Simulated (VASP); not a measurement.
# Si10C10Cl in VASP: a series of runs, part 2 of 2

VASP 6.6.1. The steps go on from the part before.

## Step 3: Single point, LDA

Input file INCAR:

```
SYSTEM = Si10C10Cl
  PREC = Accurate
  ENCUT = 520
  EDIFF = 1E-6
  ISMEAR = 0
  SIGMA = 0.03
  LREAL = Auto
  LASPH = .True.
  NELM = 120
  ALGO = Normal
  ISIF = 2
  LWAVE = .False.
  LCHARG = .True.
  LELF = .True.
  LVHAR = .True.
  NBANDS = 114
  GGA_COMPAT = .False.
  NELMDL = -8
```

Input file KPOINTS:

```
regular mesh
0
Gamma
  3 2 1
  0 0 0
```

Input file POSCAR:

```
Si10C10Cl
1.0
    6.1659711319      0.0000000000      0.0000000000
    0.0000000000      8.7200000000      0.0000000000
    0.0000000000      0.0000000000     21.6659711319
Si C Cl
20 20 2
Direct
    0.0000000000      0.0000000000      0.1153883200
    0.7500000000      0.2500000000      0.1865364200
    0.2500000000      0.2500000000      0.1865364200
    0.5000000000      0.0000000000      0.1153883200
    0.5005846900      0.0052138400      0.2567136200
    0.2522239200      0.2528773900      0.3315899300
    0.7485142600      0.2520034400      0.3323480900
    1.0000976000      0.0053042500      0.2566784800
    1.0026313800      0.0214563000      0.3883266500
    0.4988260300      0.0224623400      0.3888726000
    0.0000000000      0.5000000000      0.1153883200
    0.7500000000      0.7500000000      0.1865364200
    0.2500000000      0.7500000000      0.1865364200
    0.5000000000      0.5000000000      0.1153883200
    0.5018600200      0.5014138400      0.2580655200
    0.2515126500      0.7532237600      0.3257171600
    0.7509014700      0.7494154600      0.3305068900
    0.9980693400      0.5031199900      0.2564909600
    0.9888743600      0.5262229600      0.3890095700
    0.5097531900      0.5085570900      0.4015222200
    0.0000000000      0.3750000000      0.1865364200
    0.5000000000      0.3750000000      0.1865364200
    0.7500000000      0.1250000000      0.1153883200
    0.2500000000      0.1250000000      0.1153883200
    0.4990235100      0.3784369600      0.3310416900
    1.0016310000      0.3759833800      0.3295894700
    0.2503461800      0.1291077400      0.2582813200
    0.7502403200      0.1296431900      0.2586261600
    0.7514413000      0.1180786700      0.3989086000
    0.2499223000      0.1222878700      0.3980642200
    0.0000000000      0.8750000000      0.1865364200
    0.5000000000      0.8750000000      0.1865364200
    0.7500000000      0.6250000000      0.1153883200
    0.2500000000      0.6250000000      0.1153883200
    0.5009734400      0.8724232500      0.3281757900
    1.0010118900      0.8721478600      0.3275417500
    0.2502907500      0.6239461600      0.2576077000
    0.7494395600      0.6268928800      0.2578737600
    0.7491422900      0.6292500800      0.4007334700
    0.2512116800      0.6284156800      0.3988455200
    0.4915336100      0.3976806500      0.4856613600
    0.2441372000      0.7652171300      0.4617824200
```

Potentials or basis: VASP PAW LDA potentials, release 64 (Si, C, Cl).

The run is started by

```bash
cat potpaw_LDA.64/Si/POTCAR potpaw_LDA.64/C/POTCAR potpaw_LDA.64/Cl/POTCAR > POTCAR
mpirun -np 1 vasp_std > vasp.out
```

OUTCAR:

```text
SYSTEM = Si10C10Cl
   PREC = Accurate
   ENCUT = 520
   EDIFF = 1E-6
   ISMEAR = 0
   LREAL = Auto
   LASPH = .True.
   NELM = 120
   ISIF = 2
   NELMDL = -8

 ion  position               nearest neighbor table
   1  0.000  0.000  0.115-  31 1.89  24 1.89  23 1.89   8 3.06  13 3.08   3 3.08   2 3.08  12 3.08
                             4 3.08   4 3.08
   2  0.750  0.250  0.187-  28 1.88  23 1.89  21 1.89  22 1.89   5 3.04   8 3.04   1 3.08   4 3.08
                            11 3.08  14 3.08   3 3.08   3 3.08  18 3.08  15 3.09
   3  0.250  0.250  0.187-  27 1.88  24 1.89  21 1.89  22 1.89   8 3.04   5 3.04   1 3.08   4 3.08
                            11 3.08  14 3.08   2 3.08   2 3.08  18 3.10  15 3.10   6 3.14
[... 726 lines left out ...]
  external PRESSURE =     -26.0067126 kB  Pullay stress =       0.0000000 kB

 VOLUME and BASIS-vectors are now :
 -----------------------------------------------------------------------------
  energy-cutoff  :      520.00
  volume of cell :     1164.92
      direct lattice vectors                 reciprocal lattice vectors
     6.165971132  0.000000000  0.000000000     0.162180454  0.000000000  0.000000000
     0.000000000  8.720000000  0.000000000     0.000000000  0.114678899  0.000000000
     0.000000000  0.000000000 21.665971132     0.000000000  0.000000000  0.046155328

 POSITION                                       TOTAL-FORCE (eV/Angst)
 -----------------------------------------------------------------------------------
      0.00000      0.00000      2.50000         0.005532      2.881365      1.709957
      4.62448      2.18000      4.04149        -0.044441     -0.185987     -0.926855
      1.54149      2.18000      4.04149         0.058680     -0.181071     -0.926035
      3.08299      0.00000      2.50000        -0.001945      2.891043      1.713448
      3.08659      0.04546      5.56195         0.001710     -0.015450     -0.026976
      1.55521      2.20509      7.18422        -0.005451      0.049564      0.070937
[... 34 lines left out ...]
      3.03078      3.46778     10.52233        -0.000118      0.167247     -0.379122
      1.50534      6.67269     10.00496         0.024110     -0.269841     -0.473267
 -----------------------------------------------------------------------------------
    total drift:                               -0.012553      0.001256     -0.007383

  FREE ENERGIE OF THE ION-ELECTRON SYSTEM (eV)
  ---------------------------------------------------
  free  energy   TOTEN  =      -316.4559902049 eV

  energy  without entropy=     -316.4495440122  energy(sigma->0) =     -316.45276711
```

Wall time 21 min (1 thread of Intel Xeon Platinum 8375C at 2.90GHz (Ice Lake), shared host); peak memory 0.91 GiB.

Results:

| Item | Value |
| --- | --- |
| Free energy | -316.4560 eV |
| Largest force | 3.561 eV/Å |
| Band gap on the k mesh | zero (bands 87 and 88 overlap by 0.01 eV) |

Forces in eV/Å, atoms in the order of the input:
```
Si   0.006  2.881  1.710
Si  -0.044 -0.186 -0.927
Si   0.059 -0.181 -0.926
Si  -0.002  2.891  1.713
Si   0.002 -0.015 -0.027
Si  -0.005  0.050  0.071
Si   0.005  0.033  0.071
Si  -0.002 -0.014 -0.026
Si   0.011  0.036  0.000
Si  -0.010  0.038  0.002
Si  -0.019  3.038  1.779
Si  -0.045 -0.386 -0.949
Si   0.026 -0.407 -1.142
Si   0.038  3.034  1.864
Si  -0.009  0.000 -0.016
Si   0.009 -0.021  0.069
Si  -0.008  0.019  0.064
Si   0.008 -0.013 -0.023
Si   0.024  0.084 -0.014
Si  -0.039  0.005  0.159
C   -0.021 -0.810 -0.363
C    0.024 -0.750 -0.247
C    0.009 -1.963 -0.171
C   -0.017 -1.948 -0.193
C    0.016 -0.013  0.016
C   -0.019  0.037  0.007
C   -0.001 -0.021  0.008
C   -0.002 -0.029  0.002
C   -0.015 -0.106 -0.338
C    0.015 -0.131 -0.313
C    0.007 -0.639 -0.240
C    0.003 -0.637 -0.224
C   -0.006 -1.975 -0.246
C   -0.013 -1.911 -0.203
C   -0.017  0.050  0.024
C    0.012  0.041  0.037
C   -0.007  0.027 -0.005
C    0.010 -0.003  0.005
C    0.025 -0.179 -0.276
C   -0.030  0.177  0.119
Cl   0.000  0.167 -0.379
Cl   0.024 -0.270 -0.473
```

Levels at points of the mesh, in eV from the Fermi level:
```csv
k point,band 85,band 86,band 87,band 88,band 89,band 90
"(0.00, 0.00, 0.00)",-0.46,-0.14,-0.03,-0.01,0.32,0.45
"(0.00, 0.50, 0.00)",-0.38,-0.09,0.00,0.21,0.26,0.75
```

Caveat: the k points lie up to 0.36 Å⁻¹ apart; there is no dipole correction, which matters where the two faces differ.
